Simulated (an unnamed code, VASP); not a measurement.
One calculation of Ca, two programs

File INCAR:

```
ALGO = Normal
EDIFF = 1E-7
ENCUT = 520
GGA = CA
ISIF = 2
ISMEAR = -1
LASPH = T
LCHARG = F
LREAL = F
LWAVE = F
NBANDS = 11
NELM = 100
PREC = Accurate
SIGMA = 0.1
```

Contents of KPOINTS:

```
k-points
0
Gamma
  17 17 17
```

Contents of POSCAR:

```
Ca
1.0
    0.0000000000      2.7408725082      2.7408725082
    2.7408725082      0.0000000000      2.7408725082
    2.7408725082      2.7408725082      0.0000000000
Ca
1
Direct
    0.0000000000      0.0000000000      0.0000000000
```

Input for the unnamed code:

```yaml
crystal:
  lattice:
    - [0.0, 2.7408725082, 2.7408725082]
    - [2.7408725082, 0.0, 2.7408725082]
    - [2.7408725082, 2.7408725082, 0.0]
  atoms:
    - { symbol: Ca, position: [0.0, 0.0, 0.0] }
hamiltonian:
  xc: lda
  pseudopotentials:
    kind: paw
    paw:
      Ca: "pseudopotentials/Ca.paw"
basis:
  ecutwfc: 420
  fft_grid_basis: typed
kpoints:
  mp_grid: { grid: [17, 17, 17], shift: [0, 0, 0] }
magnetization:
  spin_polarized: false
scf:
  occupations: { method: fermi_dirac, width: 0.1 }
output:
  stress: true
```

Alike in both runs: task single point; functional LDA; k mesh 17 × 17 × 17; occupations fermi-dirac, width 0.1 eV; no spin polarisation.

|  | VASP | unnamed code |
| --- | --- | --- |
| version | VASP 6.6.1 | unnamed code |
| potentials or method | VASP PAW LDA potentials, release 64 (Ca_sv), cutoff 520 eV | plane waves (420 eV) with PAW, scalar-relativistic |
| valence electrons in the cell | 10 | 10 |

```csv
,VASP,unnamed code,unnamed code less VASP
pressure (GPa),-1.3,-1.3,-0.01
```

LDA's correlation is that of Perdew and Zunger in VASP and of Perdew and Wang (1992) in the unnamed code.
